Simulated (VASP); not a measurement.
**FeBiO3: single point with PBE+U**

FeBiO3:

```xyz
10
Lattice="2.8298 1.6338 4.7584 -2.8298 1.6338 4.7584 0.0000 -3.2676 4.7584" Properties=species:S:1:pos:R:3 pbc="T T T"
Fe    0.0000    0.0000    3.2036
Fe    0.0000    0.0000   10.3413
Bi    0.0000    0.0000    0.0480
Bi    0.0000    0.0000    7.1856
O    -0.4310   -1.5465    8.8332
O     1.5548    0.4000    8.8332
O    -1.1238    1.1465    8.8332
O     1.1238   -2.1211    6.4540
O    -2.3988    0.0873    6.4540
O     1.2750    2.0338    6.4540
```

* Program: VASP 6.6.1
* Task: single point
* Functional: PBE
* Potentials or basis: VASP PAW PBE potentials, release 64 (Fe_sv, Bi_d, O)
* Cutoff: 700 eV
* k mesh: 4 × 4 × 4
* Occupations: gaussian, width 0.05 eV
* Spin: collinear spin, ferromagnetic start
* Starting moments: [4.28, 4.28, 0.01, 0.01, 0.23, 0.23, 0.23, 0.23, 0.23, 0.23] μB
* Hubbard terms: Fe d U = 4.0 eV
* Dipole correction: no
* Further INCAR settings: ALGO = Normal; EDIFF = 1e-06; NBANDS = 64

```
Pressure                                              : -1.1 GPa
Largest force                                         : 0.093 eV/Å
Band gap on the k mesh                                : 1.54 eV (least direct gap 1.61 eV)
Net moment                                            : 10.00 μB per cell
Site moments                                          : Fe +4.12; Bi +0.02; O +0.19 μB
Valence electrons inside the program's atomic spheres : Fe 13.38; Bi 12.52; O 4.99
```

Forces in eV/Å, atoms in the order of the input:
```
Fe   0.000  0.000 -0.093
Fe   0.000  0.000 -0.093
Bi   0.000  0.000 -0.043
Bi   0.000  0.000 -0.043
O    0.034 -0.038  0.045
O    0.016  0.048  0.045
O   -0.050 -0.010  0.045
O    0.050 -0.010  0.045
O   -0.034 -0.038  0.045
O   -0.016  0.048  0.045
```

Levels at points of the mesh, in eV from the valence-band top:
Spin up:
| k point | band 52 | band 53 | band 54 | band 55 | band 56 | band 57 |
| --- | --- | --- | --- | --- | --- | --- |
| (0.00, 0.00, 0.00) | -0.88 | 0.00 | 0.00 | 4.80 | 4.80 | 5.35 |
| (0.50, 0.00, 0.00) | -0.76 | -0.45 | -0.45 | 3.67 | 3.67 | 4.88 |
| (0.50, 0.50, 0.00) | -0.54 | -0.48 | -0.01 | 2.93 | 4.11 | 4.37 |
| (0.50, 0.50, 0.50) | -0.76 | -0.48 | -0.48 | 3.45 | 3.45 | 5.22 |
Spin down:
```csv
k point,band 42,band 43,band 44,band 45,band 46,band 47
"(0.00, 0.00, 0.00)",-0.97,-0.75,-0.72,1.61,1.61,1.90
"(0.50, 0.00, 0.00)",-1.50,-0.78,-0.78,1.59,1.59,1.84
"(0.50, 0.50, 0.00)",-1.37,-1.15,-0.49,1.65,1.89,1.96
"(0.50, 0.50, 0.50)",-1.74,-0.53,-0.53,1.88,1.88,1.92
```

Eigenvalues of the final occupation matrices:
```
    site  spin  trace               eigenvalues
site 1 d     1   4.66  0.92 0.92 0.92 0.95 0.95
site 1 d     2   0.57  0.07 0.07 0.07 0.17 0.17
site 2 d     1   4.66  0.92 0.92 0.92 0.95 0.95
site 2 d     2   0.57  0.07 0.07 0.07 0.17 0.17
```

It took 13 min on 1 thread of Intel(R) Xeon(R) Platinum 8259CL CPU @ 2.50GHz (Skylake/Cascade Lake) (shared host), peak memory 0.59 GiB.

Caveat: spin-orbit coupling is left out, which moves the levels of the heavy elements; the run started ferromagnetic, and an antiferromagnetic order may lie lower in energy. The state reached can hang on the start; a lower one may exist.
